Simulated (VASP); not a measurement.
Here is a VASP 6.6.1 calculation.

Contents of POSCAR:

```
GaN
1.0
    2.2414625340      2.2414625340      0.0000000000
   -2.2414625340      2.2414625340      0.0000000000
    0.0000000000      2.2414625340      2.2414625340
Ga N
1 1
Direct
    0.0000000000      0.0000000000      0.0000000000
    0.2500000000      0.7500000000      0.5000000000
```

Contents of INCAR.step1:

```
  PREC = Accurate
  ENCUT = 1460
  ISMEAR = 0
  SIGMA = 0.01
  LREAL = False
  LASPH = True
  NELM = 120
  NBANDS = 16
  GGA = PE
  ALGO = Normal
  EDIFF = 1E-5
  LWAVE = True
  LCHARG = False
  GGA_COMPAT = False
```

INCAR.step2

```
  PREC = Accurate
  ENCUT = 1460
  EDIFF = 1E-6
  ISMEAR = 0
  SIGMA = 0.01
  LREAL = False
  LASPH = True
  NELM = 120
  ALGO = Normal
  ISIF = 2
  LWAVE = False
  LCHARG = False
  METAGGA = R2SCAN
  LMIXTAU = True
  NBANDS = 16
  ISTART = 1
  GGA_COMPAT = False
```

Contents of KPOINTS:

```
Automatic mesh
0
Gamma
  10 10 10
```

Potentials or basis: VASP PAW PBE potentials, release 64 (Ga_d, N_h).

Run with:

```bash
$ cat potpaw_PBE.64/Ga_d/POTCAR potpaw_PBE.64/N_h/POTCAR > POTCAR
$ cp INCAR.step1 INCAR
$ mpirun -np 1 vasp_std > vasp.out
$ cp INCAR.step2 INCAR
$ mpirun -np 1 vasp_std > vasp.out
```

**Question.** What does it give for the pressure?

**Answer.** 3.0 GPa.

**Question.** What does it give for the band gap on the k mesh?

**Answer.** 2.22 eV.

Caveat: the cell stands under pressure; the PAW data sets were made with another functional, which shifts forces and pressure a little.

Run time: the r2SCAN single point behind this (2 atoms in its input) took 3.6 min of wall time on one MPI rank of Intel Xeon Platinum 8375C (Ice Lake). The host was shared, so the time is rough.
